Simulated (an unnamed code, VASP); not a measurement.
One calculation of Hf2Ge3, two programs

```xyz
5
Lattice="5.8847 0.0000 0.0000 -2.9423 5.0963 0.0000 0.0000 0.0000 4.2539" Properties=species:S:1:pos:R:3 pbc="T T T"
Hf    0.0000    3.3975    2.1269
Hf    2.9423    1.6988    2.1269
Ge    1.4712    2.5481    0.0000
Ge    2.9423    0.0000    0.0000
Ge   -1.4712    2.5481    0.0000
```

Change from the starting cell: species swapped into the Nd2O3 type (P321, No. 150).

Alike in both runs: functional PBE; k mesh 6 × 6 × 10; occupations gaussian, width 0.1 eV; no spin polarisation.

The unnamed code relaxed the structure, and its values are those at the end. VASP's run is a single point on that final structure, the one shown.

```csv
,VASP,unnamed code
version,VASP 6.6.1,unnamed code
potentials or method,"VASP PAW PBE potentials, release 64 (Hf_pv, Ge_d), cutoff 520 eV","scalar-relativistic, plane waves, PAW"
valence electrons in the cell,62,94
```

The unnamed code gave:

```
gap on the k mesh at the Fermi level (eV) : none
pressure (GPa)                            : 0.0
```

Which values does VASP return?

gap on the k mesh at the Fermi level (eV): none; pressure (GPa): -0.2.

A gap of «none» marks a metal or a gap that the smearing closes. VASP's potentials hold 62 valence electrons a cell and the unnamed code's 94, so a difference there can come from the potentials and not from the codes.

Spin-orbit coupling is off throughout.

Cost of the runs:

|  | unnamed code | VASP |
| --- | --- | --- |
| wall time | 117 s | not given |
| run on | 1 thread | 1 core |
| processor | Intel Xeon at 2.7 GHz | Intel Xeon 6975P-C (Granite Rapids) |
| launch command | `dft run input.yaml --threads 1 --pin off --max-ram 2560MiB --backend cpu --events-out ev --progress --plain --runs-dir out` | `mpirun -np 1 vasp_std > vasp.out` |

Each time is that of a single run on a shared host, so it is rough. The unnamed code's time covers its whole relaxation, of 5 steps. The unnamed code was a development build. These times show the scale of the cost.
